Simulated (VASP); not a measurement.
# BePtBr2 (P-3m1) in VASP: relaxation of cell and atoms with PBE

Aim: the relaxation of cell and atoms of BePtBr2 with PBE.

Everything below comes from runs of VASP 6.6.1. Logs are shortened: lines on timing, memory, paths and dates and some standing lists are left out, and cuts for length are marked.

## 1. The cell of the first run

It takes space group P-3m1 (No. 164, trigonal). Conventional cell: a = 3.243 Å, b = 3.243 Å, c = 8.923 Å, α = 90.00°, β = 90.00°, γ = 120.00°. Be (site symmetry -3m) has 6 Br at 2.35 Å within 3.1 Å. Pt (site symmetry -3m) has 6 Pt at 3.24 Å and 6 Br at 3.57 Å and 2 Be at 4.46 Å within 4.5 Å. Within 3.1 Å of Br (site symmetry 3m) lie 3 Be at 2.35 Å.

## 2. Relaxation of cell and atoms, PBE

Contents of INCAR:

```
  PREC = Accurate
  ENCUT = 570
  EDIFF = 1E-7
  ISMEAR = 0
  SIGMA = 0.1
  LREAL = F
  LASPH = T
  NELM = 120
  ALGO = Normal
  ISIF = 3
  LWAVE = F
  LCHARG = F
  GGA = PE
  IBRION = 2
  NSW = 100
  EDIFFG = -0.01
  GGA_COMPAT = F
  NELMIN = 4
```

Contents of KPOINTS:

```
regular mesh
0
Gamma
  18 18 6
```

Contents of POSCAR:

```
BePtBr2
1.0
    3.2433129692      0.0000000000      0.0000000000
   -1.6216564846      2.8087914237      0.0000000000
    0.0000000000      0.0000000000      8.9225509674
Be Pt Br
1 1 2
Direct
    0.0000000000      0.0000000000      0.5000000000
    0.0000000000      0.0000000000      0.0000000000
    0.3333333333      0.6666666667      0.6588521364
    0.6666666667      0.3333333333      0.3411478636
```

Potentials or basis: VASP PAW PBE potentials, release 64 (Be, Pt_sv_GW, Br).

The run is started by

```console
$ cat potpaw_PBE.64/Be/POTCAR potpaw_PBE.64/Pt_sv_GW/POTCAR potpaw_PBE.64/Br/POTCAR > POTCAR
$ mpirun -np 1 vasp_std > vasp.out
```

OUTCAR:

```text
PREC = Accurate
   ENCUT = 570
   EDIFF = 1E-7
   ISMEAR = 0
   LREAL = F
   LASPH = T
   NELM = 120
   ISIF = 3
   GGA = PE
   IBRION = 2
   NSW = 100
   EDIFFG = -0.01
   NELMIN = 4

 ion  position               nearest neighbor table
   1  0.000  0.000  0.500-   3 2.35   4 2.35   3 2.35   4 2.35   4 2.35   3 2.35
   2  0.000  0.000  0.000-
   3  0.333  0.667  0.659-   1 2.35   1 2.35   1 2.35
   4  0.667  0.333  0.341-   1 2.35   1 2.35   1 2.35

  LATTYP: Found a hexagonal cell.
 ALAT       =     3.2433129692
 C/A-ratio  =     2.7510607370

  Lattice vectors:

 A1 = (   3.2433129692,   0.0000000000,   0.0000000000)
 A2 = (  -1.6216564846,   2.8087914237,   0.0000000000)
 A3 = (   0.0000000000,   0.0000000000,   8.9225509674)

Analysis of symmetry for initial positions (statically):
=====================================================================
 Subroutine PRICEL returns:
 Original cell was already a primitive cell.

 Routine SETGRP: Setting up the symmetry group for a
 hexagonal supercell.

 Subroutine GETGRP returns: Found 12 space group operations
 (whereof 12 operations were pure point group operations)
 out of a pool of 24 trial point group operations.

The static configuration has the point symmetry D_3d.

Analysis of symmetry for dynamics (positions and initial velocities):
=====================================================================
 Subroutine PRICEL returns:
 Original cell was already a primitive cell.

 Routine SETGRP: Setting up the symmetry group for a
 hexagonal supercell.

 Subroutine GETGRP returns: Found 12 space group operations
 (whereof 12 operations were pure point group operations)
 out of a pool of 24 trial point group operations.

The dynamic configuration has the point symmetry D_3d.

 Subroutine INISYM returns: Found 12 space group operations
 (whereof 12 operations are pure point group operations),
 and found     1 'primitive' translations

----------------------------------------------------------------------------------------

                                     Primitive cell

  volume of cell :      81.2826

  direct lattice vectors                    reciprocal lattice vectors
     3.243312969  0.000000000  0.000000000     0.308326705  0.178012506  0.000000000
    -1.621656485  2.808791424  0.000000000     0.000000000  0.356025012  0.000000000
     0.000000000  0.000000000  8.922550967     0.000000000  0.000000000  0.112075572

  length of vectors
     3.243312969  3.243312969  8.922550967     0.356025012  0.356025012  0.112075572

  position of ions in fractional coordinates (direct lattice)
     0.000000000  0.000000000  0.500000000
     0.000000000  0.000000000  0.000000000
     0.333333333  0.666666667  0.658852136
     0.666666667  0.333333333  0.341147864

  ion indices of the primitive-cell ions
   primitive index   ion index
                 1           1
                 2           2
                 3           3
                 4           4

----------------------------------------------------------------------------------------

 KPOINTS: regular mesh

Automatic generation of k-mesh.
 Grid dimensions read from file:
 generate k-points for:   18   18    6

 Generating k-lattice:

  Cartesian coordinates                     Fractional coordinates (reciprocal lattice)
     0.017129261  0.009889584  0.000000000     0.055555556  0.000000000  0.000000000
     0.000000000  0.019779167  0.000000000     0.000000000  0.055555556  0.000000000
     0.000000000  0.000000000  0.018679262     0.000000000  0.000000000  0.166666667

  Length of vectors
     0.019779167  0.019779167  0.018679262

  Shift w.r.t. Gamma in fractional coordinates (k-lattice)
     0.000000000  0.000000000  0.000000000

 Subroutine IBZKPT returns following result:
 ===========================================

 Found    202 irreducible k-points:

 Following reciprocal coordinates:
            Coordinates               Weight
  0.000000  0.000000  0.000000      1.000000
  0.055556  0.000000  0.000000      6.000000
  0.111111  0.000000  0.000000      6.000000
  0.166667  0.000000  0.000000      6.000000
  0.222222  0.000000  0.000000      6.000000
  0.277778  0.000000  0.000000      6.000000
[... 16 lines left out ...]
  0.333333  0.111111  0.000000     12.000000
  0.388889  0.111111  0.000000     12.000000
 [... further k-points ...]
   k-points           NKPTS =    202   k-points in BZ     NKDIM =    202   number of bands    NBANDS=     21
   number of dos      NEDOS =    301   number of ions     NIONS =      4
   total plane-waves  NPLWV =  54880
   dimension x,y,z NGX =    28 NGY =   28 NGZ =   70
   dimension x,y,z NGXF=    56 NGYF=   56 NGZF=  140
   ions per type =               1   1   2
   NGX,Y,Z   is equivalent  to a cutoff of  14.35, 14.35, 13.04 a.u.
   NGXF,Y,Z  is equivalent  to a cutoff of  28.70, 28.70, 26.08 a.u.
 SYSTEM =  unknown system
   PREC   = accura    normal or accurate (medium, high low for compatibility)
   ISTART =      0    job   : 0-new  1-cont  2-samecut
   ICHARG =      2    charge: 1-file 2-atom 10-const
   ISPIN  =      1    spin polarized calculation?
   LNONCOLLINEAR =      F non collinear calculations
   LSORBIT =      F    spin-orbit coupling
   LASPH  =      T    aspherical Exc in radial PAW
   ENCUT  =  570.0 eV  41.89 Ry    6.47 a.u.   6.31  6.31 17.37*2*pi/ulx,y,z
   NELM   =    120;   NELMIN=  4; NELMDL= -5     # of ELM steps
   EDIFF  = 0.1E-06   stopping-criterion for ELM
   LREAL  =      F    real-space projection
   EDIFFG = -.1E-01   stopping-criterion for IOM
   NSW    =    100    number of steps for IOM
   IBRION =      2    ionic relax: 0-MD 1-quasi-New 2-CG
   NFREE  =      1    steps in history (QN), initial steepest desc. (CG)
   ISIF   =      3    stress and relaxation
   ISYM   =      2    0-nonsym 1-usesym 2-fastsym
   POTIM  = 0.5000    time-step for ionic-motion
   TEBEG  =    0.0;   TEEND  =   0.0 temperature during run
   PSTRESS=    0.0 pullay stress
   NELECT =      34.0000    total number of electrons
   NUPDOWN=      -1.0000    fix difference up-down
   EMIN   =  10.00;   EMAX   =-10.00  energy-range for DOS
   EFERMI =   0.00;   METHOD = LEGACY
   ISMEAR =     0;   SIGMA  =   0.10  broadening in eV -4-tet -1-fermi 0-gaus
   EFERMI_NEDOS =   21; number of points for ismear=-14 and -15
   IALGO  =     38    algorithm
   IMIX   =      4    mixing-type and parameters
     AMIX     =   0.40;   BMIX     =  1.00
     AMIX_MAG =   1.60;   BMIX_MAG =  1.00
  volume/ion in A,a.u.               =      20.32       137.13
  Fermi-wavevector in a.u.,A,eV,Ry     =   1.224340  2.313667 20.395245  1.499008
  Thomas-Fermi vector in A             =   2.359418
   LORBIT       =      0    0 simple, 1 ext, 2 COOP (PROOUT), +10 PAW based schemes
   GGA     = PE    functional components
   LHFCALC =     F    Hartree Fock is set to
   AEXX    =    0.0000 exact exchange contribution
   IVDW    =     0    specifies the selected vdW correction
   LEPSILON=     F    determine dielectric tensor
   LRPA    =     F    only Hartree local field effects (RPA)
 conjugate gradient relaxation of ions
 non-spin polarized calculation
 Gauss-broadening in eV      SIGMA  =   0.10
  energy-cutoff  :      570.00
  volume of cell :       81.28
 maximum number of plane-waves:      2555
 NGX is ok and might be reduce to    28

--------------------------------------- Ionic step        1  -------------------------------------------

 number of electron      34.0000000 magnetization

 Free energy of the ion-electron system (eV)
  ---------------------------------------------------
  ext. energy  EPLUGINS =         0.00000000
  ---------------------------------------------------
  free energy    TOTEN  =       -12.23657082 eV

  energy without entropy =      -12.21666440  energy(sigma->0) =      -12.22661761

------------------------ aborting loop because EDIFF is reached ----------------------------------------

  FORCE on cell =-STRESS in cart. coord.  units (eV):
  Direction    XX          YY          ZZ          XY          YZ          ZX
  --------------------------------------------------------------------------------------
  -------------------------------------------------------------------------------------
  Total       -0.2434485     -0.2434485      0.1253181      0.0000000      0.0000000      0.0000000
  in kB       -4.7986632     -4.7986632      2.4701707      0.0000000      0.0000000      0.0000000
  external PRESSURE =      -2.3757186 kB  Pullay stress =       0.0000000 kB
[... 95 lines left out ...]
  FREE ENERGIE OF THE ION-ELECTRON SYSTEM (eV)
  ---------------------------------------------------
  free  energy   TOTEN  =       -12.2376462623 eV

  energy  without entropy=      -12.2174791398  energy(sigma->0) =      -12.22756270

 E-fermi :   3.7441     XC(G=0): -10.0235

 val. band max:        3.7440487557   @ k =   0.0556   0.0000   0.5000
 cond. band min:       3.7445233893   @ k =   0.0000   0.2778   0.1667
 fundamental gap:      0.0004746336
 Fermi energy:         3.7440895347

 k-point     1 :       0.0000    0.0000    0.0000
  band No.  band energies     occupation
      1     -92.8718      2.00000
      2     -47.1593      2.00000
      3     -47.1593      2.00000
      4     -46.7417      2.00000
      5     -13.1033      2.00000
      6     -12.1745      2.00000
[... 565 lines left out ...]
     20       8.6574      0.00000
     21       8.7697      0.00000

 [... further k-points ...]

[... ionic steps 4 to 8 ...]

--------------------------------------- Ionic step        9  -------------------------------------------

 number of electron      34.0000001 magnetization

------------------------ aborting loop because EDIFF is reached ----------------------------------------
[... 71 lines left out ...]
--------------------------------------- Ionic step       11  -------------------------------------------

 number of electron      34.0000001 magnetization

 Free energy of the ion-electron system (eV)
  ---------------------------------------------------
  ext. energy  EPLUGINS =         0.00000000
  ---------------------------------------------------
  free energy    TOTEN  =       -12.24145189 eV

  energy without entropy =      -12.21565960  energy(sigma->0) =      -12.22855574

 E-fermi :   3.3340     XC(G=0):  -9.8571

 val. band max:        3.3337105841   @ k =  -0.0556   0.2222   0.3333
 cond. band min:       3.3369058829   @ k =   0.1667   0.0000   0.5000
 fundamental gap:      0.0031952988
 Fermi energy:         3.3340276308

 k-point     1 :       0.0000    0.0000    0.0000
  band No.  band energies     occupation
      1     -93.2884      2.00000
      2     -47.5848      2.00000
      3     -47.5848      2.00000
      4     -47.1341      2.00000
      5     -13.3246      2.00000
      6     -12.3727      2.00000
[... 565 lines left out ...]
     20       8.3399      0.00000
     21       8.6045      0.00000

 [... further k-points ...]
[... 5 lines left out ...]
  --------------------------------------------------------------------------------------
  -------------------------------------------------------------------------------------
  Total        0.0291966      0.0291966      0.0396347      0.0000000      0.0000000     -0.0000000
  in kB        0.5585279      0.5585279      0.7582070      0.0000000      0.0000000     -0.0000000
  external PRESSURE =       0.6250876 kB  Pullay stress =       0.0000000 kB
[... 19 lines left out ...]
  FREE ENERGIE OF THE ION-ELECTRON SYSTEM (eV)
  ---------------------------------------------------
  free  energy   TOTEN  =       -12.2414518919 eV

  energy  without entropy=      -12.2156595961  energy(sigma->0) =      -12.22855574

 reached required accuracy - stopping structural energy minimisation
```

Run time: 22 min. Hardware: 1 thread of Intel Xeon 6975P-C (Granite Rapids), shared host; peak memory 0.58 GiB.

Results:

- Free energy: -12.2415 eV
- Relaxed volume: 20.94 Å³/atom
- Relaxed cell: a = 3.222 Å, b = 3.222 Å, c = 9.314 Å, α = 90.00°, β = 90.00°, γ = 120.00°
- Space group after relaxing (to 0.1 Å): P-3m1 (No. 164)
- Energy gained by relaxing: 1.2 meV/atom
- Ionic steps: 11
- Pressure after relaxing: 0.1 GPa
- Largest force after relaxing: 0.009 eV/Å
- Band gap on the k mesh: zero (bands 17 and 18 overlap by 0.52 eV)

Forces on the atoms (eV/Å):
```
Be   0.000  0.000  0.000
Pt   0.000  0.000  0.000
Br   0.000  0.000  0.009
Br   0.000  0.000 -0.009
```

Step by step:
```
step  energy change (eV)  largest force (eV/Å)  pressure (GPa)  volume (Å³)
   1              0.0000                0.0144           -0.24        81.28
   2             -0.0010                0.0146            0.07        80.93
   3             -0.0011                0.0143            0.16        80.82
   4             -0.0014                0.0383            0.09        80.99
   5             -0.0016                0.0804           -0.04        81.29
   6             -0.0018                0.0785           -0.05        81.36
   7             -0.0023                0.0726           -0.04        81.56
   8             -0.0031                0.0601           -0.04        81.96
   9             -0.0043                0.0330           -0.01        82.76
  10             -0.0048                0.0332            0.10        84.34
  11             -0.0049                0.0092            0.06        83.75
```

Final structure:
```xyz
4
Lattice="3.2223 0.0000 0.0000 -1.6112 2.7906 0.0000 0.0000 0.0000 9.3138" Properties=species:S:1:pos:R:3 pbc="T T T"
Be    0.0000    0.0000    4.6569
Pt    0.0000    0.0000    0.0000
Br    0.0000    1.8604    6.0758
Br    1.6112    0.9302    3.2380
```

Levels at points of the mesh, in eV from the Fermi level:
| k point | band 15 | band 16 | band 17 | band 18 | band 19 | band 20 |
| --- | --- | --- | --- | --- | --- | --- |
| (0.00, 0.00, 0.00) | -0.40 | -0.40 | 0.04 | 0.04 | 4.33 | 5.63 |
| (0.50, 0.00, 0.00) | -0.22 | -0.17 | 0.39 | 2.85 | 3.25 | 4.08 |
| (0.00, 0.00, 0.50) | -0.41 | -0.03 | 0.04 | 0.04 | 3.17 | 5.53 |
| (0.50, 0.00, 0.50) | -0.32 | -0.25 | 0.39 | 2.55 | 3.30 | 4.03 |

Caveat: spin-orbit coupling is left out, which moves the levels of the heavy elements.
